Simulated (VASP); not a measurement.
# Ni (Fm-3m) in VASP: a series of runs, part 2 of 3

VASP 6.6.1.

**3. Single point, PBE, collinear spin, ferromagnetic start (9.91 Å³/atom)**

This run uses another cell than the first one, of 9.91 Å³/atom.

File INCAR:

```
SYSTEM = Ni
ALGO = Normal
EDIFF = 1E-7
ENCUT = 520
GGA = PE
ISIF = 2
ISMEAR = 0
ISPIN = 2
LASPH = .True.
LCHARG = .False.
LMAXMIX = 4
LORBIT = 11
LREAL = .False.
LWAVE = .False.
MAGMOM = 0.75
NBANDS = 15
NELM = 150
PREC = Accurate
SIGMA = 0.1
```

File KPOINTS:

```
k-points
0
Gamma
  20 20 20
  0 0 0
```

File POSCAR:

```
Ni
1.0
    0.0000000000      1.7047932038      1.7047932038
    1.7047932038      0.0000000000      1.7047932038
    1.7047932038      1.7047932038      0.0000000000
Ni
1
Direct
    0.0000000000      0.0000000000      0.0000000000
```

Potentials or basis: VASP PAW PBE potentials, release 64 (Ni).

The run is started by

```
$ cat potpaw_PBE.64/Ni/POTCAR > POTCAR
$ mpirun -np 1 vasp_std > vasp.out
```

OUTCAR:

```text
SYSTEM = Ni
   EDIFF = 1E-7
   ENCUT = 520
   GGA = PE
   ISIF = 2
   ISMEAR = 0
   ISPIN = 2
   LASPH = .True.
   LORBIT = 11
   LREAL = .False.
   NELM = 150
   PREC = Accurate

 ion  position               nearest neighbor table
   1  0.000  0.000  0.000-

  LATTYP: Found a face centered cubic cell.
 ALAT       =     3.4095864076

  Lattice vectors:

 A1 = (   0.0000000000,   1.7047932038,   1.7047932038)
 A2 = (   1.7047932038,   0.0000000000,   1.7047932038)
 A3 = (   1.7047932038,   1.7047932038,   0.0000000000)

Analysis of symmetry for initial positions (statically):
=====================================================================
 Subroutine PRICEL returns:
 Original cell was already a primitive cell.

 Routine SETGRP: Setting up the symmetry group for a
 face centered cubic supercell.

 Subroutine GETGRP returns: Found 48 space group operations
 (whereof 48 operations were pure point group operations)
 out of a pool of 48 trial point group operations.

The static configuration has the point symmetry O_h .

Analysis of symmetry for dynamics (positions and initial velocities):
=====================================================================
 Subroutine PRICEL returns:
 Original cell was already a primitive cell.

 Routine SETGRP: Setting up the symmetry group for a
 face centered cubic supercell.

 Subroutine GETGRP returns: Found 48 space group operations
 (whereof 48 operations were pure point group operations)
 out of a pool of 48 trial point group operations.

The dynamic configuration has the point symmetry O_h .

Analysis of structural, dynamic, and magnetic symmetry:
=====================================================================
 Subroutine PRICEL returns:
 Original cell was already a primitive cell.

 Routine SETGRP: Setting up the symmetry group for a
 face centered cubic supercell.
[... 162 lines left out ...]

 k-point     1 :       0.0000    0.0000    0.0000
  band No.  band energies     occupation
      1       1.0857      1.00000
      2       8.0837      1.00000
      3       8.0837      1.00000
      4       8.0837      1.00000
      5       9.4214      1.00000
      6       9.4214      1.00000
      7      35.2781      0.00000
      8      39.8814      0.00000
      9      39.8814      0.00000
     10      39.8814      0.00000
     11      43.1887      0.00000
     12      43.1887      0.00000
     13      43.1887      0.00000
     14      45.8757      0.00000
[... 403 lines left out ...]
      4       8.3508      1.00000
      5       9.8119      1.00000
      6      10.2068      1.00000
      7      20.6906      0.00000
      8      33.4647      0.00000
      9      36.1862      0.00000
     10      38.4741      0.00000
     11      40.2708      0.00000
     12      42.2212      0.00000
     13      46.8716      0.00000
     14      53.9551      0.00000
     15      54.7747      0.00000

 [... further k-points ...]

 spin component 2

 k-point     1 :       0.0000    0.0000    0.0000
  band No.  band energies     occupation
      1       1.0599      1.00000
      2       8.8205      1.00000
      3       8.8205      1.00000
      4       8.8205      1.00000
      5      10.0004      1.00000
      6      10.0004      1.00000
      7      35.1351      0.00000
      8      39.8582      0.00000
      9      39.8582      0.00000
     10      39.8582      0.00000
     11      43.3017      0.00000
     12      43.3017      0.00000
     13      43.3017      0.00000
     14      45.7669      0.00000
[... 403 lines left out ...]
      4       8.8499      1.00000
      5      10.5311      0.99956
      6      10.8909      0.03923
      7      20.9504      0.00000
      8      33.4199      0.00000
      9      36.2207      0.00000
     10      38.5818      0.00000
     11      40.3125      0.00000
     12      42.2509      0.00000
     13      46.9499      0.00000
     14      54.0443      0.00000
     15      55.4593      0.00000

 [... further k-points ...]

------------------------ aborting loop because EDIFF is reached ----------------------------------------

  FORCE on cell =-STRESS in cart. coord.  units (eV):
  Direction    XX          YY          ZZ          XY          YZ          ZX
  --------------------------------------------------------------------------------------
  -------------------------------------------------------------------------------------
  Total        1.4404213      1.4404213      1.4404213      0.0000000      0.0000000     -0.0000000
  in kB      232.8922349    232.8922349    232.8922349      0.0000000      0.0000000     -0.0000000
  external PRESSURE =     232.8922349 kB  Pullay stress =       0.0000000 kB

 VOLUME and BASIS-vectors are now :
 -----------------------------------------------------------------------------
  energy-cutoff  :      520.00
  volume of cell :        9.91
      direct lattice vectors                 reciprocal lattice vectors
     0.000000000  1.704793204  1.704793204    -0.293290705  0.293290705  0.293290705
     1.704793204  0.000000000  1.704793204     0.293290705 -0.293290705  0.293290705
     1.704793204  1.704793204  0.000000000     0.293290705  0.293290705 -0.293290705

 POSITION                                       TOTAL-FORCE (eV/Angst)
 -----------------------------------------------------------------------------------
      0.00000      0.00000      0.00000        -0.000000     -0.000000      0.000000
 -----------------------------------------------------------------------------------
    total drift:                                0.000000     -0.000000      0.000000

  FREE ENERGIE OF THE ION-ELECTRON SYSTEM (eV)
  ---------------------------------------------------
  free  energy   TOTEN  =        -5.4103685264 eV

  energy  without entropy=       -5.4025678522  energy(sigma->0) =       -5.40646819

 total charge

# of ion       s       p       d       tot
------------------------------------------
    1        0.541   0.588   8.365   9.493

 magnetization (x)

# of ion       s       p       d       tot
------------------------------------------
    1       -0.006  -0.026   0.650   0.618
```

OSZICAR:

```text
N       E                     dE             d eps       ncg     rms          rms(c)
DAV:   1     0.329886474932E+02    0.32989E+02   -0.41775E+03 16486   0.879E+02
DAV:   2    -0.505307654599E+01   -0.38042E+02   -0.35282E+02 17299   0.165E+02
DAV:   3    -0.642154909831E+01   -0.13685E+01   -0.13562E+01 18916   0.306E+01
DAV:   4    -0.642860127267E+01   -0.70522E-02   -0.70508E-02 19123   0.210E+00
DAV:   5    -0.642866246382E+01   -0.61191E-04   -0.61191E-04 19341   0.176E-01    0.109E+01
DAV:   6    -0.565507565668E+01    0.77359E+00   -0.11412E+01 22286   0.380E+01    0.517E+00
DAV:   7    -0.543118442381E+01    0.22389E+00   -0.16203E+00 19560   0.130E+01    0.229E+00
DAV:   8    -0.541255943123E+01    0.18625E-01   -0.23625E-02 21470   0.110E+00    0.960E-01
DAV:   9    -0.541070116328E+01    0.18583E-02   -0.13071E-03 25574   0.217E-01    0.251E-01
DAV:  10    -0.541038248018E+01    0.31868E-03   -0.25954E-04 25373   0.836E-02    0.440E-02
DAV:  11    -0.541036736343E+01    0.15117E-04   -0.34322E-05 23557   0.384E-02    0.292E-02
DAV:  12    -0.541036837085E+01   -0.10074E-05   -0.12586E-06 21123   0.925E-03    0.496E-03
DAV:  13    -0.541036853582E+01   -0.16497E-06   -0.18523E-07 19002   0.360E-03    0.190E-03
DAV:  14    -0.541036852643E+01    0.93949E-08   -0.51635E-09 11068   0.712E-04
   1 F= -.54103685E+01 E0= -.54064682E+01  d E =-.780067E-02  mag=     0.6147
```

stdout:

```text
POSCAR found type information on POSCAR Ni
 POSCAR found :  1 types and       1 ions
 scaLAPACK will be used
 LDA part: xc-table for (Slater+PW92), standard interpolation
 POSCAR, INCAR and KPOINTS ok, starting setup
 FFT: planning ... GRIDC
 FFT: planning ... GRID_SOFT
 FFT: planning ... GRID
 WAVECAR not read
 entering main loop
```

Run time: 66 s. Hardware: 1 thread of AMD EPYC 7R13 (Zen 3), shared host; peak memory 0.13 GiB.

Results:

| Quantity | Value |
| --- | --- |
| Free energy | -5.4104 eV |
| Pressure | 23.3 GPa |
| Net moment | 0.61 μB per cell |
| Site moments | Ni +0.62 μB |
| Valence electrons inside the program's atomic spheres | Ni 9.49 |

Caveat: the cell stands under pressure.

**4. Single point, PBE, collinear spin, ferromagnetic start (10.24 Å³/atom)**

This run uses another cell than the first one, of 10.24 Å³/atom.

File INCAR:

```
ALGO = Normal
EDIFF = 1E-7
ENCUT = 520
GGA = PE
ISIF = 2
ISMEAR = 0
ISPIN = 2
LASPH = True
LCHARG = True
LELF = True
LMAXMIX = 4
LORBIT = 11
LREAL = False
LVHAR = True
LWAVE = False
MAGMOM = 0.75
NBANDS = 15
NELM = 150
PREC = Accurate
SIGMA = 0.1
```

File KPOINTS:

```
k-points
0
Gamma
  20 20 20
```

File POSCAR:

```
Ni
1.0
    0.0000000000      1.7233250166      1.7233250166
    1.7233250166      0.0000000000      1.7233250166
    1.7233250166      1.7233250166      0.0000000000
Ni
1
Direct
    0.0000000000      0.0000000000      0.0000000000
```

The run is started by

```
$ cat potpaw_PBE.64/Ni/POTCAR > POTCAR
$ mpirun -np 1 vasp_std > vasp.out
```

Run time: 67 s. Hardware: 1 thread of AMD EPYC 7R13 (Zen 3), shared host; peak memory 0.13 GiB.

The run converged. Its results:

* Free energy: -5.4482 eV
* Pressure: 14.1 GPa
* Net moment: 0.62 μB per cell
* Site moments: Ni +0.63 μB
* Valence electrons inside the program's atomic spheres: Ni 9.43

Levels at points of the mesh, in eV from the Fermi level:
Spin up:
```csv
k point,band 3,band 4,band 5,band 6,band 7,band 8
"(0.00, 0.00, 0.00)",-2.59,-2.59,-1.31,-1.31,24.24,28.58
"(0.50, 0.00, 0.00)",-2.58,-0.59,-0.59,-0.41,6.11,22.70
"(0.50, 0.50, 0.00)",-0.54,-0.44,-0.44,2.49,9.78,15.40
```
Spin down:
| k point | band 2 | band 3 | band 4 | band 5 | band 6 | band 7 | band 8 | band 9 |
| --- | --- | --- | --- | --- | --- | --- | --- | --- |
| (0.00, 0.00, 0.00) | -1.85 | -1.85 | -1.85 | -0.73 | -0.73 | 24.09 | 28.56 | 28.56 |
| (0.50, 0.00, 0.00) | -1.97 | -1.97 | -0.46 | 0.16 | 0.16 | 6.54 | 22.56 | 25.85 |
| (0.50, 0.50, 0.00) | -3.92 | 0.07 | 0.42 | 0.42 | 2.45 | 10.02 | 15.42 | 15.42 |

Caveat: the cell stands under pressure.

**5. Single point, PBE, collinear spin, ferromagnetic start (10.56 Å³/atom)**

This run uses another cell than the first one, of 10.56 Å³/atom.

File INCAR:

```
PREC     = Accurate       # precision mode
ENCUT    = 520            # plane-wave cutoff, eV
EDIFF    = 1E-6           # SCF threshold, eV
ISMEAR   = 0              # smearing method
SIGMA    = 0.1            # smearing width, eV
LREAL    = False          # projectors in reciprocal space
LASPH    = True           # aspherical terms in the spheres
NELM     = 150            # most SCF steps
ALGO     = Normal         # electronic algorithm
ISIF     = 2              # what is computed and relaxed
LWAVE    = False          # write WAVECAR
LCHARG   = False          # write CHGCAR
ISPIN    = 2              # spin polarisation
MAGMOM   = 0.75           # initial moments
LORBIT   = 11             # projections on sites
LMAXMIX  = 4              # l up to which the mixer works
GGA      = PE             # functional
NBANDS   = 15             # bands
```

File KPOINTS:

```
regular mesh
0
Gamma
  20 20 20
```

File POSCAR:

```
Ni
1.0
    0.0000000000      1.7414666131      1.7414666131
    1.7414666131      0.0000000000      1.7414666131
    1.7414666131      1.7414666131      0.0000000000
Ni
1
Direct
    0.0000000000      0.0000000000      0.0000000000
```

Potentials or basis: VASP PAW PBE potentials, release 64 (Ni).

The run is started by

```
$ cat potpaw_PBE.64/Ni/POTCAR > POTCAR
$ mpirun -np 1 vasp_std > vasp.out
```

OUTCAR:

```text
PREC = Accurate
   ENCUT = 520
   EDIFF = 1E-6
   ISMEAR = 0
   LREAL = False
   LASPH = True
   NELM = 150
   ISIF = 2
   ISPIN = 2
   LORBIT = 11
   GGA = PE

 ion  position               nearest neighbor table
   1  0.000  0.000  0.000-

  LATTYP: Found a face centered cubic cell.
 ALAT       =     3.4829332262

  Lattice vectors:

 A1 = (   0.0000000000,   1.7414666131,   1.7414666131)
[... 1072 lines left out ...]
  --------------------------------------------------------------------------------------
  -------------------------------------------------------------------------------------
  Total        0.4203583      0.4203583      0.4203583      0.0000000      0.0000000     -0.0000000
  in kB       63.7609515     63.7609515     63.7609515      0.0000000      0.0000000     -0.0000000
  external PRESSURE =      63.7609515 kB  Pullay stress =       0.0000000 kB

 VOLUME and BASIS-vectors are now :
 -----------------------------------------------------------------------------
  energy-cutoff  :      520.00
  volume of cell :       10.56
      direct lattice vectors                 reciprocal lattice vectors
     0.000000000  1.741466613  1.741466613    -0.287114319  0.287114319  0.287114319
     1.741466613  0.000000000  1.741466613     0.287114319 -0.287114319  0.287114319
     1.741466613  1.741466613  0.000000000     0.287114319  0.287114319 -0.287114319

 POSITION                                       TOTAL-FORCE (eV/Angst)
 -----------------------------------------------------------------------------------
      0.00000      0.00000      0.00000         0.000000      0.000000      0.000000
 -----------------------------------------------------------------------------------
    total drift:                                0.000000     -0.000000      0.000000

  FREE ENERGIE OF THE ION-ELECTRON SYSTEM (eV)
  ---------------------------------------------------
  free  energy   TOTEN  =        -5.4688525781 eV

  energy  without entropy=       -5.4603899132  energy(sigma->0) =       -5.46462125

 total charge

# of ion       s       p       d       tot
------------------------------------------
    1        0.511   0.525   8.328   9.364

 magnetization (x)

# of ion       s       p       d       tot
------------------------------------------
    1       -0.007  -0.025   0.665   0.633
```

OSZICAR:

```text
N       E                     dE             d eps       ncg     rms          rms(c)
DAV:   1     0.330405638993E+02    0.33041E+02   -0.42009E+03 16302   0.865E+02
DAV:   2    -0.507356032381E+01   -0.38114E+02   -0.35436E+02 17376   0.163E+02
DAV:   3    -0.648833866940E+01   -0.14148E+01   -0.14020E+01 18727   0.308E+01
DAV:   4    -0.649670836202E+01   -0.83697E-02   -0.83682E-02 19004   0.226E+00
DAV:   5    -0.649680531281E+01   -0.96951E-04   -0.96950E-04 19160   0.215E-01    0.102E+01
DAV:   6    -0.577626480377E+01    0.72054E+00   -0.12901E+01 22256   0.396E+01    0.564E+00
DAV:   7    -0.548732606791E+01    0.28894E+00   -0.21059E+00 20313   0.145E+01    0.203E+00
DAV:   8    -0.547149558174E+01    0.15830E-01   -0.24931E-02 19933   0.110E+00    0.945E-01
DAV:   9    -0.546925402594E+01    0.22416E-02   -0.17566E-03 25402   0.261E-01    0.253E-01
DAV:  10    -0.546886822154E+01    0.38580E-03   -0.36463E-04 25755   0.100E-01    0.420E-02
DAV:  11    -0.546885144021E+01    0.16781E-04   -0.44060E-05 23809   0.451E-02    0.312E-02
DAV:  12    -0.546885248830E+01   -0.10481E-05   -0.12638E-06 16385   0.857E-03    0.659E-03
DAV:  13    -0.546885257815E+01   -0.89851E-07   -0.26005E-07 12762   0.468E-03
   1 F= -.54688526E+01 E0= -.54646212E+01  d E =-.846266E-02  mag=     0.6239
```

stdout:

```text
POSCAR found type information on POSCAR Ni
 POSCAR found :  1 types and       1 ions
 scaLAPACK will be used
 LDA part: xc-table for (Slater+PW92), standard interpolation
 POSCAR, INCAR and KPOINTS ok, starting setup
 FFT: planning ... GRIDC
 FFT: planning ... GRID_SOFT
 FFT: planning ... GRID
 WAVECAR not read
 entering main loop
```

Wall time 56 s (1 thread of AMD EPYC 7R13 (Zen 3), shared host); peak memory 0.14 GiB.

What came out:

```
Free energy                                           : -5.4689 eV
Pressure                                              : 6.4 GPa
Net moment                                            : 0.62 μB per cell
Site moments                                          : Ni +0.63 μB
Valence electrons inside the program's atomic spheres : Ni 9.36
```

Levels at points of the mesh, in eV from the Fermi level:
Spin up:
| k point | band 1 | band 2 | band 3 | band 4 | band 5 | band 6 | band 7 | band 8 | band 9 | band 10 |
| --- | --- | --- | --- | --- | --- | --- | --- | --- | --- | --- |
| (0.00, 0.00, 0.00) | -9.22 | -2.51 | -2.51 | -2.51 | -1.29 | -1.29 | 23.97 | 28.07 | 28.07 | 28.07 |
| (0.50, 0.00, 0.00) | -5.00 | -2.50 | -2.50 | -0.60 | -0.60 | -0.35 | 5.87 | 22.45 | 25.19 | 25.19 |
| (0.50, 0.50, 0.00) | -4.83 | -4.36 | -0.55 | -0.46 | -0.46 | 2.46 | 9.48 | 15.10 | 15.10 | 20.10 |
Spin down:
```csv
k point,band 2,band 3,band 4,band 5,band 6,band 7,band 8,band 9
"(0.00, 0.00, 0.00)",-1.76,-1.76,-1.76,-0.70,-0.70,23.82,28.05,28.05
"(0.50, 0.00, 0.00)",-1.88,-1.88,-0.41,0.16,0.16,6.30,22.31,25.28
"(0.50, 0.50, 0.00)",-3.74,0.06,0.40,0.40,2.43,9.73,15.11,15.11
```

Caveat: the cell stands under pressure.

(Part 2 of 3 ends here.)
